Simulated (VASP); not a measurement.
# Cr3N (Pm-3n) in VASP: notebook, part 3 of 3

VASP 6.6.1. Earlier steps stand in the parts before.

**4. Single point, PBE, collinear spin, ferromagnetic start**

This run uses another cell than the first one, of 11.12 Å³/atom.

INCAR reads:

```
SYSTEM = Cr3N
ALGO = Normal ; EDIFF = 1E-6
ENCUT = 520 ; GGA = PE
ISIF = 2 ; ISMEAR = 0
ISPIN = 2 ; LASPH = .TRUE.
LCHARG = .FALSE. ; LMAXMIX = 4
LORBIT = 11 ; LREAL = .FALSE.
LWAVE = .FALSE. ; MAGMOM = 3 3 3 3 3 3 0 0
NBANDS = 55 ; NELM = 150
PREC = Accurate ; SIGMA = 0.1
```

KPOINTS reads:

```
k-points
0
G
  4 4 4
  0 0 0
```

POSCAR reads:

```
Cr3N
1.0
    4.4641862100      0.0000000000      0.0000000000
    0.0000000000      4.4641862100      0.0000000000
    0.0000000000      0.0000000000      4.4641862100
Cr N
6 2
Direct
    0.2500000000      0.0000000000      0.5000000000
    0.5000000000      0.7500000000      0.0000000000
    0.7500000000      0.0000000000      0.5000000000
    0.5000000000      0.2500000000      0.0000000000
    0.0000000000      0.5000000000      0.7500000000
    0.0000000000      0.5000000000      0.2500000000
    0.0000000000      0.0000000000      0.0000000000
    0.5000000000      0.5000000000      0.5000000000
```

Potentials or basis: VASP PAW PBE potentials, release 64 (Cr_pv, N).

Command:

```
> cat potpaw_PBE.64/Cr_pv/POTCAR potpaw_PBE.64/N/POTCAR > POTCAR
> mpirun -np 1 vasp_std > vasp.out
```

OUTCAR:

```text
SYSTEM = Cr3N
   EDIFF = 1E-6
   ENCUT = 520
   GGA = PE
   ISIF = 2
   ISMEAR = 0
   ISPIN = 2
   LASPH = .TRUE.
   LORBIT = 11
   LREAL = .FALSE.
   NELM = 150
   PREC = Accurate

 ion  position               nearest neighbor table
   1  0.250  0.000  0.500-   3 2.23   3 2.23   6 2.73   5 2.73   6 2.73   5 2.73   4 2.73   2 2.73
                             4 2.73   2 2.73
   2  0.500  0.750  0.000-   4 2.23   4 2.23   6 2.73   5 2.73   5 2.73   6 2.73   3 2.73   3 2.73
                             1 2.73   1 2.73
   3  0.750  0.000  0.500-   1 2.23   1 2.23   6 2.73   5 2.73   6 2.73   5 2.73   4 2.73   2 2.73
                             4 2.73   2 2.73
   4  0.500  0.250  0.000-   2 2.23   2 2.23   6 2.73   5 2.73   5 2.73   6 2.73   3 2.73   1 2.73
                             3 2.73   1 2.73
   5  0.000  0.500  0.750-   6 2.23   6 2.23   3 2.73   4 2.73   1 2.73   2 2.73   1 2.73   3 2.73
                             2 2.73   4 2.73
   6  0.000  0.500  0.250-   5 2.23   5 2.23   3 2.73   4 2.73   1 2.73   2 2.73   1 2.73   3 2.73
                             2 2.73   4 2.73
   7  0.000  0.000  0.000-
   8  0.500  0.500  0.500-

  LATTYP: Found a simple cubic cell.
 ALAT       =     4.4641862100

  Lattice vectors:

 A1 = (   4.4641862100,   0.0000000000,   0.0000000000)
 A2 = (   0.0000000000,   4.4641862100,   0.0000000000)
 A3 = (   0.0000000000,   0.0000000000,   4.4641862100)

Analysis of symmetry for initial positions (statically):
=====================================================================
 Subroutine PRICEL returns:
 Original cell was already a primitive cell.

 Routine SETGRP: Setting up the symmetry group for a
 simple cubic supercell.

 Subroutine GETGRP returns: Found 48 space group operations
 (whereof 24 operations were pure point group operations)
 out of a pool of 48 trial point group operations.

The static configuration has the point symmetry T_h .
 The point group associated with its full space group is O_h .

Analysis of symmetry for dynamics (positions and initial velocities):
=====================================================================
 Subroutine PRICEL returns:
 Original cell was already a primitive cell.

 Routine SETGRP: Setting up the symmetry group for a
 simple cubic supercell.

 Subroutine GETGRP returns: Found 48 space group operations
 (whereof 24 operations were pure point group operations)
 out of a pool of 48 trial point group operations.

The dynamic configuration has the point symmetry T_h .
 The point group associated with its full space group is O_h .

Analysis of structural, dynamic, and magnetic symmetry:
=====================================================================
 Subroutine PRICEL returns:
 Original cell was already a primitive cell.

 Routine SETGRP: Setting up the symmetry group for a
 simple cubic supercell.

 Subroutine GETGRP returns: Found 48 space group operations
 (whereof 24 operations were pure point group operations)
 out of a pool of 48 trial point group operations.

The overall configuration has the point symmetry T_h .
 The point group associated with its full space group is O_h .

 Subroutine INISYM returns: Found 48 space group operations
 (whereof 24 operations are pure point group operations),
 and found     1 'primitive' translations

[... 107 lines left out ...]
   EFERMI_NEDOS =   21; number of points for ismear=-14 and -15
   IALGO  =     38    algorithm
   IMIX   =      4    mixing-type and parameters
     AMIX     =   0.40;   BMIX     =  1.00
     AMIX_MAG =   1.60;   BMIX_MAG =  1.00
  volume/ion in A,a.u.               =      11.12        75.05
  Fermi-wavevector in a.u.,A,eV,Ry     =   1.593201  3.010713 34.535510  2.538288
  Thomas-Fermi vector in A             =   2.691467
   LORBIT       =     11    0 simple, 1 ext, 2 COOP (PROOUT), +10 PAW based schemes
   GGA     = PE    functional components
   LHFCALC =     F    Hartree Fock is set to
   AEXX    =    0.0000 exact exchange contribution
   IVDW    =     0    specifies the selected vdW correction
   LEPSILON=     F    determine dielectric tensor
   LRPA    =     F    only Hartree local field effects (RPA)
 spin polarized calculation
 Gauss-broadening in eV      SIGMA  =   0.10
  energy-cutoff  :      520.00
  volume of cell :       88.97
 maximum number of plane-waves:      2440
 NGX is ok and might be reduce to    36
   NGX = 17   NGY = 17   NGZ = 17

 number of electron      82.0000062 magnetization       0.0002430

 number of electron      82.0000062 magnetization      -0.0002247

 Free energy of the ion-electron system (eV)
  ---------------------------------------------------
  ext. energy  EPLUGINS =         0.00000000
  ---------------------------------------------------
  free energy    TOTEN  =       -67.77068216 eV

  energy without entropy =      -67.74434492  energy(sigma->0) =      -67.75751354

 E-fermi :   9.8665     XC(G=0): -13.0873

 val. band max:        9.8649887111   @ k =   0.5000   0.2500   0.0000
 cond. band min:       9.9605720338   @ k =   0.5000   0.2500   0.0000
 fundamental gap:      0.0955833227
 Fermi energy:         9.8665467577

 spin component 1

 k-point     1 :       0.0000    0.0000    0.0000
  band No.  band energies     occupation
      1     -34.1547      1.00000
      2     -34.1547      1.00000
      3     -34.0254      1.00000
      4     -33.6541      1.00000
      5     -33.6541      1.00000
      6     -33.6541      1.00000
[... 549 lines left out ...]
     52      10.9139      0.00000
     53      10.9139      0.00000
 Fermi energy:         9.8665467577

 spin component 2

 k-point     1 :       0.0000    0.0000    0.0000
  band No.  band energies     occupation
      1     -34.1547      1.00000
      2     -34.1547      1.00000
      3     -34.0254      1.00000
      4     -33.6541      1.00000
      5     -33.6541      1.00000
      6     -33.6541      1.00000
[... 549 lines left out ...]
     52      10.9139      0.00000
     53      10.9139      0.00000
 [bands above 53 left out]

------------------------ aborting loop because EDIFF is reached ----------------------------------------

  FORCE on cell =-STRESS in cart. coord.  units (eV):
  Direction    XX          YY          ZZ          XY          YZ          ZX
  --------------------------------------------------------------------------------------
  -------------------------------------------------------------------------------------
  Total      -12.7427095    -12.7427095    -12.7427095      0.0000000      0.0000000     -0.0000000
  in kB     -229.4803266   -229.4803266   -229.4803266      0.0000000      0.0000000     -0.0000000
  external PRESSURE =    -229.4803266 kB  Pullay stress =       0.0000000 kB

 VOLUME and BASIS-vectors are now :
 -----------------------------------------------------------------------------
  energy-cutoff  :      520.00
  volume of cell :       88.97
      direct lattice vectors                 reciprocal lattice vectors
     4.464186210  0.000000000  0.000000000     0.224004993  0.000000000  0.000000000
     0.000000000  4.464186210  0.000000000     0.000000000  0.224004993  0.000000000
     0.000000000  0.000000000  4.464186210     0.000000000  0.000000000  0.224004993

 POSITION                                       TOTAL-FORCE (eV/Angst)
 -----------------------------------------------------------------------------------
      1.11605      0.00000      2.23209         0.000000      0.000000      0.000000
      2.23209      3.34814      0.00000         0.000000      0.000000     -0.000000
      3.34814      0.00000      2.23209        -0.000000     -0.000000     -0.000000
      2.23209      1.11605      0.00000        -0.000000      0.000000      0.000000
      0.00000      2.23209      3.34814        -0.000000     -0.000000     -0.000000
      0.00000      2.23209      1.11605         0.000000     -0.000000      0.000000
      0.00000      0.00000      0.00000        -0.000000      0.000000      0.000000
      2.23209      2.23209      2.23209        -0.000000      0.000000      0.000000
 -----------------------------------------------------------------------------------
    total drift:                                0.000000      0.000000     -0.000000

  FREE ENERGIE OF THE ION-ELECTRON SYSTEM (eV)
  ---------------------------------------------------
  free  energy   TOTEN  =       -67.7706821641 eV

  energy  without entropy=      -67.7443449153  energy(sigma->0) =      -67.75751354

 total charge

# of ion       s       p       d       tot
------------------------------------------
    1        0.358   6.287   4.285  10.930
    2        0.358   6.287   4.285  10.930
    3        0.358   6.287   4.285  10.930
    4        0.358   6.287   4.285  10.930
    5        0.358   6.287   4.285  10.930
    6        0.358   6.287   4.285  10.930
    7        1.295   2.135   0.000   3.430
    8        1.295   2.135   0.000   3.430
--------------------------------------------------
tot          4.736  41.989  25.713  72.438

 magnetization (x)

# of ion       s       p       d       tot
------------------------------------------
    1       -0.000   0.000  -0.000  -0.000
    2       -0.000   0.000  -0.000  -0.000
    3       -0.000   0.000  -0.000  -0.000
    4       -0.000   0.000  -0.000  -0.000
    5       -0.000   0.000  -0.000  -0.000
    6       -0.000   0.000  -0.000  -0.000
    7       -0.000  -0.000   0.000  -0.000
    8       -0.000  -0.000   0.000  -0.000
--------------------------------------------------
tot         -0.000  -0.000  -0.000  -0.000
```

Wall time 2.8 min (1 thread of Intel Xeon 8259CL, shared host); peak memory 0.27 GiB.

What came out:

| Property | Result |
| --- | --- |
| Free energy | -67.7707 eV |
| Pressure | -22.9 GPa |
| Band gap on the k mesh | zero (filled and empty bands overlap) |
| Net moment | 0.00 μB per cell |
| Valence electrons inside the program's atomic spheres | Cr 10.93; N 3.43 |

Caveat: the cell stands under tension.

**5. Relaxation of cell and atoms, PBE**

This run uses another cell than the first one, of 9.88 Å³/atom.

INCAR reads:

```
PREC = Accurate
ENCUT = 600
EDIFF = 1E-6
ISMEAR = 0
SIGMA = 0.1
LREAL = False
LASPH = True
NELM = 80
ALGO = Normal
ISIF = 3
LWAVE = False
LCHARG = False
GGA = PE
IBRION = 2
NSW = 100
EDIFFG = -0.01
```

KPOINTS reads:

```
Automatic mesh
0
Gamma
  10 10 10
```

POSCAR, as its differences from that of step 4:

```diff
@@ -2,5 +2,5 @@
 1.0
-    4.4641862100      0.0000000000      0.0000000000
-    0.0000000000      4.4641862100      0.0000000000
-    0.0000000000      0.0000000000      4.4641862100
+    4.2910414711      0.0000000000      0.0000000000
+    0.0000000000      4.2910414711      0.0000000000
+    0.0000000000      0.0000000000      4.2910414711
 Cr N
```

Command:

```
> cat potpaw_PBE.64/Cr_pv/POTCAR potpaw_PBE.64/N/POTCAR > POTCAR
> mpirun -np 1 vasp_std > vasp.out
```

It took 13 min on 1 thread of Intel Xeon 8259CL, shared host; peak memory 0.35 GiB.

It converged, with:

```
Free energy                           : -68.5901 eV
Relaxed volume                        : 9.81 Å³/atom
Relaxed cell                          : a = 4.282 Å, b = 4.282 Å, c = 4.282 Å, α = 90.00°, β = 90.00°, γ = 90.00°
Space group after relaxing (to 0.1 Å) : Pm-3n (No. 223)
Energy gained by relaxing             : 0.3 meV/atom
Ionic steps                           : 3
Pressure after relaxing               : 0.0 GPa
Band gap on the k mesh                : zero (bands 41 and 42 overlap by 1.93 eV)
```

The path:
```csv
step,energy change (eV),largest force (eV/Å),pressure (GPa),volume (Å³)
1,0.0000,0.0000,-1.57,79.01
2,0.0008,0.0000,1.86,77.91
3,-0.0025,0.0000,0.00,78.49
```

Final structure:
```xyz
8
Lattice="4.2816 0.0000 0.0000 0.0000 4.2816 0.0000 0.0000 0.0000 4.2816" Properties=species:S:1:pos:R:3 pbc="T T T"
Cr    1.0704    0.0000    2.1408
Cr    2.1408    3.2112    0.0000
Cr    3.2112    0.0000    2.1408
Cr    2.1408    1.0704    0.0000
Cr    0.0000    2.1408    3.2112
Cr    0.0000    2.1408    1.0704
N     0.0000    0.0000    0.0000
N     2.1408    2.1408    2.1408
```

Levels at points of the mesh, in eV from the Fermi level:
| k point | band 37 | band 38 | band 39 | band 40 | band 41 | band 42 | band 43 | band 44 | band 45 | band 46 |
| --- | --- | --- | --- | --- | --- | --- | --- | --- | --- | --- |
| (0.00, 0.00, 0.00) | -1.87 | -1.46 | -1.46 | 0.41 | 0.74 | 0.74 | 0.74 | 1.34 | 1.34 | 1.34 |
| (0.50, 0.00, 0.00) | -1.88 | -1.88 | -0.21 | -0.21 | 0.44 | 0.44 | 0.69 | 0.69 | 0.73 | 0.73 |
| (0.50, 0.50, 0.00) | -1.07 | -1.07 | -0.73 | -0.73 | -0.72 | -0.55 | -0.39 | -0.14 | 0.44 | 0.75 |
| (0.50, 0.50, 0.50) | -1.47 | -1.47 | -1.19 | -1.19 | -1.19 | -1.19 | 0.52 | 0.52 | 0.52 | 0.52 |

Caveat: the run has no spin polarisation.
